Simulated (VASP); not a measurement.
Here is a VASP 6.6.1 calculation.

INCAR

```
SYSTEM = Be2S3
  PREC = Accurate
  ENCUT = 600
  EDIFF = 1E-6
  ISMEAR = 0
  SIGMA = 0.2
  LREAL = .False.
  LASPH = .True.
  NELM = 120
  ALGO = Normal
  ISIF = 2
  LWAVE = .False.
  LCHARG = .False.
  GGA = PE
  NBANDS = 19
  GGA_COMPAT = .False.
```

Contents of KPOINTS:

```
regular mesh
0
Gamma
  5 5 3
  0 0 0
```

The input POSCAR:

```
Be2S3
1.0
    3.3228509384      0.0000000000      0.0000000000
   -1.6614254692      2.8776733257      0.0000000000
    0.0000000000      0.0000000000      7.8696422904
Be S
2 3
Direct
    0.3333333333      0.6666666667      0.2190069826
    0.6666666667      0.3333333333      0.7809930174
    0.6666666667      0.3333333333      0.3196656016
    0.3333333333      0.6666666667      0.6803343984
    0.0000000000      0.0000000000      0.0000000000
```

Potentials or basis: VASP PAW PBE potentials, release 64 (Be, S).

The run is started by

```console
$ cat potpaw_PBE.64/Be/POTCAR potpaw_PBE.64/S/POTCAR > POTCAR
$ mpirun -np 1 vasp_std > vasp.out
```

Q: Predict the band gap on the k mesh.

A: Zero (bands 11 and 12 overlap by 0.58 eV).

Q: Predict the pressure.

A: 0.6 GPa.

Q: What does it give for the largest force?

A: 0.048 eV/Å.

Forces on the atoms (eV/Å):
```
Be   0.000  0.000  0.024
Be   0.000  0.000 -0.024
S    0.000  0.000 -0.048
S    0.000  0.000  0.048
S    0.000  0.000  0.000
```

Caveat: the k points lie up to 0.44 Å⁻¹ apart, too coarse for converged energies and pressures of a metal; semilocal functionals underestimate gaps, and a narrow one can read as zero.

The PBE single point behind this (5 atoms in its input) took 28 s (wall time) on one MPI rank of Intel Xeon 8481C. The host was shared with other jobs, which can slow a run.
